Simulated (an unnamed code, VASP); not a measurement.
Two plane-wave programs on ZrMo3

File INCAR:

```
SYSTEM = ZrMo3
PREC = Accurate
ENCUT = 500
EDIFF = 1E-7
ISMEAR = 0
SIGMA = 0.1
LREAL = .FALSE.
LASPH = .TRUE.
NELM = 120
ALGO = Normal
ISIF = 3
LWAVE = .FALSE.
LCHARG = .FALSE.
GGA = PE
IBRION = 2
NSW = 90
EDIFFG = -0.04
GGA_COMPAT = .FALSE.
NELMIN = 4
```

Contents of KPOINTS:

```
Automatic mesh
0
G
  6 6 4
  0 0 0
```

POSCAR

```
ZrMo3
1.0
    4.0740297052      0.0000000000      0.0000000000
   -2.0370148526      3.5282132205      0.0000000000
    0.0000000000      0.0000000000      4.2997155874
Zr Mo
1 3
Direct
    0.0000000000      0.0000000000      0.0000000000
    0.0000000000      0.0000000000      0.5000000000
    0.3333333333      0.6666666667      0.0000000000
    0.6666666667      0.3333333333      0.0000000000
```

Input for the unnamed code:

```yaml
crystal:
  lattice:
    - [4.0740297052, 0.0, 0.0]
    - [-2.0370148526, 3.5282132205, 0.0]
    - [0.0, 0.0, 4.2997155874]
  atoms:
    - { symbol: Zr, position: [0.0, 0.0, 0.0] }
    - { symbol: Mo, position: [0.0, 0.0, 0.5] }
    - { symbol: Mo, position: [0.3333333333, 0.6666666667, 0.0] }
    - { symbol: Mo, position: [0.6666666667, 0.3333333333, 0.0] }
basis:
  ecutwfc: 420
kpoints:
  mp_grid: { grid: [6, 6, 4] }
hamiltonian:
  xc: pbe
scf:
  occupations: { method: gaussian, width: 0.1 }
  lower_state_search: "off"
output:
  forces: true
  stress: true
  eigenvalues: true
relax:
  adjacent_minimum: "off"
  f_tol: 0.04
  max_steps: 70
  cell: { stress_tol: 0.4 }
```

Alike in both runs: task relaxation of cell and atoms; functional PBE; k mesh 6 × 6 × 4; occupations gaussian, width 0.1 eV; no spin polarisation.

|  | VASP | unnamed code |
| --- | --- | --- |
| version | VASP 6.6.1 | unnamed code |
| potentials or method | VASP PAW PBE potentials, release 64 (Zr_sv, Mo_sv), cutoff 500 eV | scalar-relativistic, plane waves, PAW |
| valence electrons in the cell | 54 | 54 |

|  | VASP | unnamed code | unnamed code less VASP |
| --- | --- | --- | --- |
| gap on the k mesh at the Fermi level, each at its own relaxed structure (eV) | none | none | - |
| relaxed volume (Å³/atom) | 22.61 | 22.69 | +0.080 |
| relaxed cell length with the largest relative difference (Å) | 4.656 | 4.663 | +0.0073 |

A gap of «none» marks a metal or a gap that the smearing closes.

The k mesh is coarse, so the values compare programs but aren't converged. Noted on VASP's run: the volume moved by over 15 %.

Cost of the runs:

|  | unnamed code | VASP |
| --- | --- | --- |
| wall time | 44 s | not given |
| run on | 1 thread | 1 core |
| processor | AMD EPYC 7R43 (Zen 3) | Intel Xeon 8259CL |
| launch command | `dft run input.yaml --threads 1 --pin off --max-ram 2560MiB --backend cpu --events-out ev --progress --plain --runs-dir out` | `mpirun -np 1 vasp_std > vasp.out` |

Each time is that of a single run on a host shared with other jobs, which can slow it. The unnamed code's time covers its whole relaxation, of 8 steps. The unnamed code was a development build. These times show the scale of the cost.
